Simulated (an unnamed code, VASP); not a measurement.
# HfO2: VASP beside the unnamed code

```
Hf O
1.0
     3.66624    0.00000    0.00000
     0.00000    3.66624    0.00000
     0.00000    0.00000    5.07261
Hf O
2 4
Direct
  0.50000 0.50000 0.50000
  0.00000 0.00000 0.00000
  0.00000 0.50000 0.69616
  0.50000 0.00000 0.80384
  0.50000 0.00000 0.30384
  0.00000 0.50000 0.19616
```

Change from the starting cell: strain +0.025 along x and y, -0.025 along z, atoms carried along.

Alike in both runs: task single point; functional r2SCAN; k mesh 6 × 6 × 6; occupations gaussian, width 0.05 eV; no spin polarisation.

```csv
,VASP,unnamed code
version,VASP 6.6.1,unnamed code
potentials or method,"VASP PAW PBE potentials, release 64 (Hf_pv, O)","scalar-relativistic, plane waves, PAW"
plane-wave cutoff (eV),520,500
valence electrons in the cell,44,76
```

|  | VASP | unnamed code | unnamed code less VASP |
| --- | --- | --- | --- |
| gap on the k mesh at the Fermi level (eV) | 4.57 | 4.61 | +0.038 |
| least direct gap on the mesh (eV) | 4.63 | 4.66 | +0.033 |
| pressure (GPa) | -10.4 | -7.0 | +3.41 |
| traceless stress, the component that is largest in VASP (GPa) | 13.01 | 12.62 | -0.387 |
| rms of the force components (eV/Å) | 0.015 | 0.015 | +0.0002 |

VASP's potentials were made for PBE, not for r2SCAN. Atom by atom the forces differ by 0.029 eV/Å (rms over components). VASP's potentials hold 44 valence electrons a cell and the unnamed code's 76, so a difference there can come from the potentials and not from the codes.

Neither program's run includes spin-orbit coupling.

How long it took:

- unnamed code: 5.9 s of wall time on 2 threads of an Intel Xeon Platinum 8375C (Ice Lake), started by `dft run input.yaml --threads 2 --pin off --max-ram 5120MiB --backend cpu --events-out ev --progress --plain --runs-dir out`.

Each time is that of a single run on a shared host, so it is rough. A run may also have computed things that aren't shown. The unnamed code was a development build.
